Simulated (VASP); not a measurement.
# Sn2Sb3Te2 (I4/mmm) in VASP: single point with PBE

Aim: the single point of Sn2Sb3Te2 with PBE.

Everything below comes from runs of VASP 6.6.1. Logs are shortened: lines on timing, memory, paths and dates and some standing lists are left out, and cuts for length are marked.

## (1) The cell of the first run

Symmetry: I4/mmm, No. 139, tetragonal system. The conventional cell has a = 6.262 Å, b = 6.262 Å, c = 12.113 Å, α = 90.00°, β = 90.00°, γ = 90.00°. Sn (site symmetry mmm) has 4 Sb at 3.03 to 3.13 Å within 4.0 Å. Sb (site symmetry -4m2) has 2 Sn at 3.03 Å and 4 Te at 3.13 Å within 4.0 Å. Within 4.1 Å of Sb (site symmetry 4/mmm) lie 2 Te at 3.12 Å and 4 Sn at 3.13 Å. Within 4.1 Å of Te (site symmetry 4mm) lie 5 Sb at 3.12 to 3.13 Å.

The cell was generated, and may not be a known phase.

## (2) Single point, PBE

The input, INCAR:

```
SYSTEM = Sn2Sb3Te2
PREC     = Accurate       ! precision mode
ENCUT    = 500            ! plane-wave cutoff, eV
EDIFF    = 1E-6           ! SCF threshold, eV
ISMEAR   = 0              ! smearing method
SIGMA    = 0.2            ! smearing width, eV
LREAL    = .False.        ! projectors in reciprocal space
LASPH    = .True.         ! aspherical terms in the spheres
NELM     = 120            ! most SCF steps
ALGO     = Normal         ! electronic algorithm
ISIF     = 2              ! what is computed and relaxed
LWAVE    = .False.        ! write WAVECAR
LCHARG   = .False.        ! write CHGCAR
GGA      = PE             ! functional
NBANDS   = 36             ! bands
GGA_COMPAT= .False.
```

The input, KPOINTS:

```
Automatic mesh
0
Gamma
  4 4 4
  0 0 0
```

The input, POSCAR:

```
Sn2Sb3Te2
1.0
   -3.1309371574      3.1309371574      6.0565826422
    3.1309371574     -3.1309371574      6.0565826422
    3.1309371574      3.1309371574     -6.0565826422
Sn Sb Te
2 3 2
Direct
    0.5000000000      0.0000000000      0.5000000000
    0.0000000000      0.5000000000      0.5000000000
    0.7500000000      0.2500000000      0.5000000000
    0.2500000000      0.7500000000      0.5000000000
    0.5000000000      0.5000000000      0.0000000000
    0.2425970865      0.2425970865      0.0000000000
    0.7574029135      0.7574029135      0.0000000000
```

Potentials or basis: VASP PAW PBE potentials, release 64 (Sn_d, Sb, Te).

Launch:

```sh
cat potpaw_PBE.64/Sn_d/POTCAR potpaw_PBE.64/Sb/POTCAR potpaw_PBE.64/Te/POTCAR > POTCAR
mpirun -np 1 vasp_std > vasp.out
```

OUTCAR:

```text
SYSTEM = Sn2Sb3Te2
   PREC = Accurate
   ENCUT = 500
   EDIFF = 1E-6
   ISMEAR = 0
   LREAL = .False.
   LASPH = .True.
   NELM = 120
   ISIF = 2
   GGA = PE

 ion  position               nearest neighbor table
   1  0.500  0.000  0.500-   3 3.03   4 3.03   5 3.13   5 3.13
   2  0.000  0.500  0.500-   3 3.03   4 3.03   5 3.13   5 3.13
   3  0.750  0.250  0.500-   1 3.03   2 3.03   7 3.13   6 3.13   7 3.13   6 3.13
   4  0.250  0.750  0.500-   1 3.03   2 3.03   7 3.13   6 3.13   7 3.13   6 3.13
   5  0.500  0.500  0.000-   6 3.12   7 3.12   1 3.13   2 3.13   1 3.13   2 3.13
   6  0.243  0.243  0.000-   5 3.12   4 3.13   3 3.13   3 3.13   4 3.13
   7  0.757  0.757  0.000-   5 3.12   4 3.13   3 3.13   3 3.13   4 3.13

  LATTYP: Found a body centered tetragonal cell.
 ALAT       =     6.2618743148
 C/A-ratio  =     1.9344312382

  Lattice vectors:

 A1 = (  -3.1309371574,   3.1309371574,   6.0565826422)
 A2 = (   3.1309371574,  -3.1309371574,   6.0565826422)
 A3 = (   3.1309371574,   3.1309371574,  -6.0565826422)

Analysis of symmetry for initial positions (statically):
=====================================================================
 Subroutine PRICEL returns:
 Original cell was already a primitive cell.

 Routine SETGRP: Setting up the symmetry group for a
 body centered tetragonal supercell.

 Subroutine GETGRP returns: Found 16 space group operations
 (whereof 16 operations were pure point group operations)
 out of a pool of 16 trial point group operations.

The static configuration has the point symmetry D_4h.

Analysis of symmetry for dynamics (positions and initial velocities):
=====================================================================
 Subroutine PRICEL returns:
 Original cell was already a primitive cell.

 Routine SETGRP: Setting up the symmetry group for a
 body centered tetragonal supercell.

 Subroutine GETGRP returns: Found 16 space group operations
 (whereof 16 operations were pure point group operations)
 out of a pool of 16 trial point group operations.

The dynamic configuration has the point symmetry D_4h.

 Subroutine INISYM returns: Found 16 space group operations
 (whereof 16 operations are pure point group operations),
 and found     1 'primitive' translations

----------------------------------------------------------------------------------------

                                     Primitive cell
[... 92 lines left out ...]
   NSW    =      0    number of steps for IOM
   IBRION =     -1    ionic relax: 0-MD 1-quasi-New 2-CG
   NFREE  =      0    steps in history (QN), initial steepest desc. (CG)
   ISIF   =      2    stress and relaxation
   ISYM   =      2    0-nonsym 1-usesym 2-fastsym
   POTIM  = 0.5000    time-step for ionic-motion
   TEBEG  =    0.0;   TEEND  =   0.0 temperature during run
   PSTRESS=    0.0 pullay stress
   NELECT =      55.0000    total number of electrons
   NUPDOWN=      -1.0000    fix difference up-down
   EMIN   =  10.00;   EMAX   =-10.00  energy-range for DOS
   EFERMI =   0.00;   METHOD = LEGACY
   ISMEAR =     0;   SIGMA  =   0.20  broadening in eV -4-tet -1-fermi 0-gaus
   EFERMI_NEDOS =   21; number of points for ismear=-14 and -15
   IALGO  =     38    algorithm
   IMIX   =      4    mixing-type and parameters
     AMIX     =   0.40;   BMIX     =  1.00
     AMIX_MAG =   1.60;   BMIX_MAG =  1.00
  volume/ion in A,a.u.               =      33.93       228.95
  Fermi-wavevector in a.u.,A,eV,Ry     =   1.005349  1.899835 13.751777  1.010727
  Thomas-Fermi vector in A             =   2.138023
   LORBIT       =      0    0 simple, 1 ext, 2 COOP (PROOUT), +10 PAW based schemes
   GGA     = PE    functional components
   LHFCALC =     F    Hartree Fock is set to
   AEXX    =    0.0000 exact exchange contribution
   IVDW    =     0    specifies the selected vdW correction
   LEPSILON=     F    determine dielectric tensor
   LRPA    =     F    only Hartree local field effects (RPA)
 non-spin polarized calculation
 Gauss-broadening in eV      SIGMA  =   0.20
  energy-cutoff  :      500.00
  volume of cell :      237.49
 maximum number of plane-waves:      6070
 NGX is ok and might be reduce to    56

 number of electron      55.0000000 magnetization

 Free energy of the ion-electron system (eV)
  ---------------------------------------------------
  ext. energy  EPLUGINS =         0.00000000
  ---------------------------------------------------
  free energy    TOTEN  =       -25.53624222 eV

  energy without entropy =      -25.43739069  energy(sigma->0) =      -25.48681646

 E-fermi :   5.8666     XC(G=0):  -9.0593

 val. band max:        5.8560759249   @ k =   0.5000   0.0000   0.0000
 cond. band min:       5.8903068957   @ k =   0.5000   0.0000   0.0000
 fundamental gap:      0.0342309709
 Fermi energy:         5.8666251291

 k-point     1 :       0.0000    0.0000    0.0000
  band No.  band energies     occupation
      1     -15.8834      2.00000
      2     -15.8771      2.00000
      3     -15.8615      2.00000
      4     -15.8490      2.00000
      5     -15.8333      2.00000
      6     -15.8333      2.00000
[... 496 lines left out ...]
     35       9.0558      0.00000
     36       9.5575      0.00000

------------------------ aborting loop because EDIFF is reached ----------------------------------------

  FORCE on cell =-STRESS in cart. coord.  units (eV):
  Direction    XX          YY          ZZ          XY          YZ          ZX
  --------------------------------------------------------------------------------------
  -------------------------------------------------------------------------------------
  Total       -0.0578748     -0.0578748      0.0304602      0.0000000      0.0000000      0.0000000
  in kB       -0.3904487     -0.3904487      0.2054975      0.0000000      0.0000000      0.0000000
  external PRESSURE =      -0.1918000 kB  Pullay stress =       0.0000000 kB

 VOLUME and BASIS-vectors are now :
 -----------------------------------------------------------------------------
  energy-cutoff  :      500.00
  volume of cell :      237.49
      direct lattice vectors                 reciprocal lattice vectors
    -3.130937157  3.130937157  6.056582642     0.000000000  0.159696594  0.082554805
     3.130937157 -3.130937157  6.056582642     0.159696594  0.000000000  0.082554805
     3.130937157  3.130937157 -6.056582642     0.159696594  0.159696594  0.000000000

 POSITION                                       TOTAL-FORCE (eV/Angst)
 -----------------------------------------------------------------------------------
      0.00000      3.13094      0.00000        -0.000000     -0.000000      0.000000
      3.13094      0.00000      0.00000        -0.000000     -0.000000     -0.000000
      0.00000      3.13094      3.02829        -0.000000     -0.000000     -0.000000
      3.13094      0.00000      3.02829        -0.000000     -0.000000      0.000000
      0.00000      0.00000      6.05658        -0.000000     -0.000000      0.000000
      0.00000      0.00000      2.93862         0.000000      0.000000      0.001780
      0.00000      0.00000      9.17455         0.000000      0.000000     -0.001780
 -----------------------------------------------------------------------------------
    total drift:                               -0.000000      0.000000     -0.000000

  FREE ENERGIE OF THE ION-ELECTRON SYSTEM (eV)
  ---------------------------------------------------
  free  energy   TOTEN  =       -25.5362422180 eV

  energy  without entropy=      -25.4373906936  energy(sigma->0) =      -25.48681646
```

OSZICAR:

```text
N       E                     dE             d eps       ncg     rms          rms(c)
DAV:   1     0.446726702814E+03    0.44673E+03   -0.22368E+04   944   0.146E+03
DAV:   2     0.308718708234E+02   -0.41585E+03   -0.40525E+03  1040   0.360E+02
DAV:   3    -0.226776430335E+02   -0.53550E+02   -0.52106E+02  1108   0.136E+02
DAV:   4    -0.255474924862E+02   -0.28698E+01   -0.28152E+01  1124   0.329E+01
DAV:   5    -0.256402894821E+02   -0.92797E-01   -0.92568E-01  1368   0.632E+00    0.102E+01
DAV:   6    -0.255465957832E+02    0.93694E-01   -0.23147E-01  1120   0.233E+00    0.596E+00
DAV:   7    -0.255351757737E+02    0.11420E-01   -0.95874E-02  1052   0.137E+00    0.963E-01
DAV:   8    -0.255361494088E+02   -0.97364E-03   -0.92587E-03  1156   0.597E-01    0.178E-01
DAV:   9    -0.255362370952E+02   -0.87686E-04   -0.11003E-03  1200   0.173E-01    0.750E-02
DAV:  10    -0.255362355447E+02    0.15505E-05   -0.13002E-04  1052   0.488E-02    0.314E-02
DAV:  11    -0.255362425066E+02   -0.69619E-05   -0.28898E-05  1084   0.256E-02    0.838E-03
DAV:  12    -0.255362422180E+02    0.28860E-06   -0.31090E-06   932   0.814E-03
   1 F= -.25536242E+02 E0= -.25486816E+02  d E =-.988515E-01
```

It took 4.5 min on 1 thread of Intel Xeon 8481C, shared host; peak memory 0.46 GiB.

Results:

* Free energy: -25.5362 eV
* Pressure: 0.0 GPa
* Band gap on the k mesh: zero (an odd number of electrons rules out a gap without spin polarisation)

Caveat: spin-orbit coupling is left out, which moves the levels of the heavy elements; an odd number of electrons without spin polarisation forces a metal; a magnetic or distorted state may lie lower.

The gap in the log of VASP goes by the Fermi energy; the results here count the filled bands.